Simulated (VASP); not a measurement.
Input of a VASP 6.6.1 run:

Contents of INCAR:

```
PREC = Accurate
ENCUT = 400
EDIFF = 1E-8
ISMEAR = 0
SIGMA = 0.01
LREAL = False
LASPH = True
NELM = 120
ALGO = Normal
ISIF = 2
LWAVE = False
LCHARG = False
GGA = CA
LEFG = True
NBANDS = 16
GGA_COMPAT = False
```

KPOINTS

```
regular mesh
0
Gamma
  12 12 12
```

POSCAR

```
GaAs
1.0
    0.0000000000      2.8123675000      2.8547650000
    2.8123675000      0.0000000000      2.8547650000
    2.8123675000      2.8123675000      0.0000000000
Ga As
1 1
Direct
    0.0000000000      0.0000000000      0.0000000000
    0.2500000000      0.2500000000      0.2500000000
```

Potentials or basis: VASP PAW LDA potentials, release 64 (Ga_d, As).

Launch:

```bash
$ cat potpaw_LDA.64/Ga_d/POTCAR potpaw_LDA.64/As/POTCAR > POTCAR
$ mpirun -np 1 vasp_std > vasp.out
```

Task: Estimate the pressure.

Result: -1.8 GPa.

Task: Estimate the band gap on the k mesh.

Result: 0.30 eV.

Electric field gradients, principal values (V/Å²):
```tsv
atom	least	middle	greatest (by size)
1 Ga	1.202	1.211	-2.413
2 As	-1.831	-1.831	3.662
```

Caveat: semilocal functionals underestimate gaps, and a narrow one can read as zero; without QUAD_EFG the Cq values of the log hold for a quadrupole moment of 1 mb, not for the nuclei.

Timing: the VASP run behind this (2 atoms in its input) took 60 s of wall time on one MPI rank of Intel Xeon 8481C. The host was shared with other jobs, which can slow a run.
